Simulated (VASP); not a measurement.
# Na3Al in VASP: notebook, part 2 of 2

VASP 6.6.1.

### Step 4. Single point, PBEsol

The input, INCAR:

```
SYSTEM = Na3Al
  ALGO = Normal
  EDIFF = 1E-6
  ENCUT = 520
  GGA = PS
  ISIF = 2
  ISMEAR = -1
  LASPH = .True.
  LCHARG = .False.
  LREAL = .False.
  LWAVE = .False.
  NBANDS = 20
  NELM = 100
  PREC = Accurate
  SIGMA = 0.1
```

The input, KPOINTS:

```
k-points
0
Gamma
  5 5 5
  0 0 0
```

The input, POSCAR:

```
Na3Al
1.0
    0.0000000000      3.8330000000      3.8330000000
    3.8330000000      0.0000000000      3.8330000000
    3.8330000000      3.8330000000      0.0000000000
Na Al
3 1
Direct
    0.2500000000      0.2500000000      0.2500000000
    0.7467388469      0.7467388469      0.7532611531
    0.5000000000      0.5000000000      0.5000000000
    0.0000000000      0.0000000000      0.0000000000
```

Potentials or basis: VASP PAW PBE potentials, release 64 (Na_pv, Al).

Run with:

```bash
$ cat potpaw_PBE.64/Na_pv/POTCAR potpaw_PBE.64/Al/POTCAR > POTCAR
$ mpirun -np 1 vasp_std > vasp.out
```

OUTCAR:

```text
SYSTEM = Na3Al
   EDIFF = 1E-6
   ENCUT = 520
   GGA = PS
   ISIF = 2
   ISMEAR = -1
   LASPH = .True.
   LREAL = .False.
   NELM = 100
   PREC = Accurate

 ion  position               nearest neighbor table
   1  0.250  0.250  0.250-
   2  0.747  0.747  0.753-
   3  0.500  0.500  0.500-
   4  0.000  0.000  0.000-

  LATTYP: Found a face centered cubic cell.
 ALAT       =     7.6660000000

  Lattice vectors:

 A1 = (   0.0000000000,   3.8330000000,   3.8330000000)
 A2 = (   3.8330000000,   0.0000000000,   3.8330000000)
 A3 = (   3.8330000000,   3.8330000000,   0.0000000000)

Analysis of symmetry for initial positions (statically):
=====================================================================
 Subroutine PRICEL returns:
 Original cell was already a primitive cell.

 Routine SETGRP: Setting up the symmetry group for a
 face centered cubic supercell.

 Subroutine GETGRP returns: Found  4 space group operations
 (whereof  4 operations were pure point group operations)
 out of a pool of 48 trial point group operations.

The static configuration has the point symmetry C_2v.

Analysis of symmetry for dynamics (positions and initial velocities):
=====================================================================
 Subroutine PRICEL returns:
 Original cell was already a primitive cell.

 Routine SETGRP: Setting up the symmetry group for a
 face centered cubic supercell.

 Subroutine GETGRP returns: Found  4 space group operations
 (whereof  4 operations were pure point group operations)
 out of a pool of 48 trial point group operations.

The dynamic configuration has the point symmetry C_2v.

 Subroutine INISYM returns: Found  4 space group operations
 (whereof  4 operations are pure point group operations),
 and found     1 'primitive' translations
[... 107 lines left out ...]
   POTIM  = 0.5000    time-step for ionic-motion
   TEBEG  =    0.0;   TEEND  =   0.0 temperature during run
   PSTRESS=    0.0 pullay stress
   NELECT =      24.0000    total number of electrons
   NUPDOWN=      -1.0000    fix difference up-down
   EMIN   =  10.00;   EMAX   =-10.00  energy-range for DOS
   EFERMI =   0.00;   METHOD = LEGACY
   ISMEAR =    -1;   SIGMA  =   0.10  broadening in eV -4-tet -1-fermi 0-gaus
   EFERMI_NEDOS =   21; number of points for ismear=-14 and -15
   IALGO  =     38    algorithm
   IMIX   =      4    mixing-type and parameters
     AMIX     =   0.40;   BMIX     =  1.00
     AMIX_MAG =   1.60;   BMIX_MAG =  1.00
  volume/ion in A,a.u.               =      28.16       190.01
  Fermi-wavevector in a.u.,A,eV,Ry     =   0.977829  1.847830 13.009215  0.956150
  Thomas-Fermi vector in A             =   2.108557
   LORBIT       =      0    0 simple, 1 ext, 2 COOP (PROOUT), +10 PAW based schemes
   GGA     = PS    functional components
   LHFCALC =     F    Hartree Fock is set to
   AEXX    =    0.0000 exact exchange contribution
   IVDW    =     0    specifies the selected vdW correction
   LEPSILON=     F    determine dielectric tensor
   LRPA    =     F    only Hartree local field effects (RPA)
 non-spin polarized calculation
  energy-cutoff  :      520.00
  volume of cell :      112.63
 maximum number of plane-waves:      3071
   NGX = 21   NGY = 21   NGZ = 21

 number of electron      23.9999993 magnetization

 Free energy of the ion-electron system (eV)
  ---------------------------------------------------
  ext. energy  EPLUGINS =         0.00000000
  ---------------------------------------------------
  free energy    TOTEN  =        -7.57781521 eV

  energy without entropy =       -7.50479324  energy(sigma->0) =       -7.54130423

 E-fermi :   1.3919     XC(G=0):  -7.5555

 val. band max:        1.3859636646   @ k =  -0.4000   0.4000   0.0000
 cond. band min:       1.6666521694   @ k =   0.2000   0.2000  -0.2000
 fundamental gap:      0.2806885048
 Fermi energy:         1.3918717263

 k-point     1 :       0.0000    0.0000    0.0000
  band No.  band energies     occupation
      1     -23.1666      2.00000
      2     -23.1657      2.00000
      3     -23.1649      2.00000
      4     -22.7233      2.00000
      5     -22.7227      2.00000
      6     -22.7222      2.00000
[... 541 lines left out ...]
     19       7.3829      0.00000
     20       9.1067      0.00000

 [... further k-points ...]
[... 5 lines left out ...]
  --------------------------------------------------------------------------------------
  -------------------------------------------------------------------------------------
  Total       -0.1863289     -0.1863289     -0.1871030      0.0099141      0.0000000      0.0000000
  in kB       -2.6506004     -2.6506004     -2.6616125      0.1410325      0.0000000      0.0000000
  external PRESSURE =      -2.6542711 kB  Pullay stress =       0.0000000 kB

 VOLUME and BASIS-vectors are now :
 -----------------------------------------------------------------------------
  energy-cutoff  :      520.00
  volume of cell :      112.63
      direct lattice vectors                 reciprocal lattice vectors
     0.000000000  3.833000000  3.833000000    -0.130446126  0.130446126  0.130446126
     3.833000000  0.000000000  3.833000000     0.130446126 -0.130446126  0.130446126
     3.833000000  3.833000000  0.000000000     0.130446126  0.130446126 -0.130446126

 POSITION                                       TOTAL-FORCE (eV/Angst)
 -----------------------------------------------------------------------------------
      1.91650      1.91650      1.91650         0.000000      0.000000     -0.005038
      5.74950      5.74950      5.72450         0.000000      0.000000      0.034049
      3.83300      3.83300      3.83300         0.000000      0.000000     -0.013029
      0.00000      0.00000      0.00000         0.000000      0.000000     -0.015982
 -----------------------------------------------------------------------------------
    total drift:                                0.000000      0.000000     -0.000939

  FREE ENERGIE OF THE ION-ELECTRON SYSTEM (eV)
  ---------------------------------------------------
  free  energy   TOTEN  =        -7.5778152139 eV

  energy  without entropy=       -7.5047932422  energy(sigma->0) =       -7.54130423
```

OSZICAR:

```text
N       E                     dE             d eps       ncg     rms          rms(c)
DAV:   1     0.184485126627E+03    0.18449E+03   -0.12155E+04  1080   0.116E+03
DAV:   2     0.285047570241E+01   -0.18163E+03   -0.17869E+03  1092   0.324E+02
DAV:   3    -0.744079865703E+01   -0.10291E+02   -0.10236E+02  1328   0.916E+01
DAV:   4    -0.763074669190E+01   -0.18995E+00   -0.18987E+00  1252   0.125E+01
DAV:   5    -0.763872049561E+01   -0.79738E-02   -0.79737E-02  1444   0.233E+00    0.994E-01
DAV:   6    -0.759555629575E+01    0.43164E-01   -0.44937E-02  1420   0.296E+00    0.620E-01
DAV:   7    -0.757862685773E+01    0.16929E-01   -0.49250E-02  1432   0.183E+00    0.174E-01
DAV:   8    -0.757783641340E+01    0.79044E-03   -0.55762E-03  1212   0.899E-01    0.852E-02
DAV:   9    -0.757783786808E+01   -0.14547E-05   -0.53520E-04  1200   0.333E-01    0.326E-02
DAV:  10    -0.757781991286E+01    0.17955E-04   -0.49516E-05  1336   0.906E-02    0.168E-02
DAV:  11    -0.757781532367E+01    0.45892E-05   -0.20337E-05  1456   0.619E-02    0.240E-03
DAV:  12    -0.757781521395E+01    0.10973E-06   -0.45042E-07   688   0.552E-03
   1 F= -.75778152E+01 E0= -.75413042E+01  d E =-.730220E-01
```

Run time: 50 s. Hardware: 1 thread of Intel Xeon 6975P-C, shared host; peak memory 0.25 GiB.

What came out:

| Item | Value |
| --- | --- |
| Free energy | -7.5778 eV |
| Pressure | -0.3 GPa |
| Largest force | 0.034 eV/Å |
| Band gap on the k mesh | zero (band 12 reaches 2.52 eV, above the bottom of band 13 at 0.96 eV) |

Forces on the atoms (eV/Å):
```
Na   0.000  0.000 -0.005
Na   0.000  0.000  0.034
Na   0.000  0.000 -0.013
Al   0.000  0.000 -0.016
```

Caveat: the PAW data sets were made with another functional, which shifts forces and pressure a little.
